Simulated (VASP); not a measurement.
Here is a VASP 6.6.1 calculation.

File INCAR:

```
SYSTEM = PaGePt
PREC = Accurate
ENCUT = 520
EDIFF = 1E-7
ISMEAR = 0
SIGMA = 0.05
LREAL = .FALSE.
LASPH = .TRUE.
NELM = 150
ALGO = Normal
ISIF = 2
LWAVE = .FALSE.
LCHARG = .FALSE.
ISPIN = 2
MAGMOM = 0.05 0 0
LORBIT = 11
LMAXMIX = 6
GGA = PS
NBANDS = 30
```

KPOINTS

```
Automatic mesh
0
G
  8 8 8
  0 0 0
```

POSCAR

```
PaGePt
1.0
    4.3051422362      0.0000000000      0.0000000000
   -2.1525711181      3.7283625435      0.0000000000
    0.0000000000      0.0000000000      3.6384626106
Pa Pt Ge
1 1 1
Direct
    0.0000000000      0.0000000000      0.0000000000
    0.6666666667      0.3333333333      0.5000000000
    0.3333333333      0.6666666667      0.5000000000
```

Potentials or basis: VASP PAW PBE potentials, release 64 (Pa, Pt, Ge_d).

Run with:

```sh
$ cat potpaw_PBE.64/Pa/POTCAR potpaw_PBE.64/Pt/POTCAR potpaw_PBE.64/Ge_d/POTCAR > POTCAR
$ mpirun -np 1 vasp_std > vasp.out
```

Q: Estimate the net moment.

A: 0.00 μB per cell.

Q: Estimate the pressure.

A: -0.1 GPa.

Stress tensor (GPa, compression positive):
```
-0.21  0.00  0.00
 0.00 -0.21  0.00
 0.00  0.00 -0.02
```

Caveat: the PAW data sets were made with another functional, which shifts forces and pressure a little.

Run time: the PBEsol single point behind this (3 atoms in its input) took 2.7 min (wall time) on one MPI rank of Intel Xeon Platinum 8488C (Sapphire Rapids). The host was shared, so the time is rough.
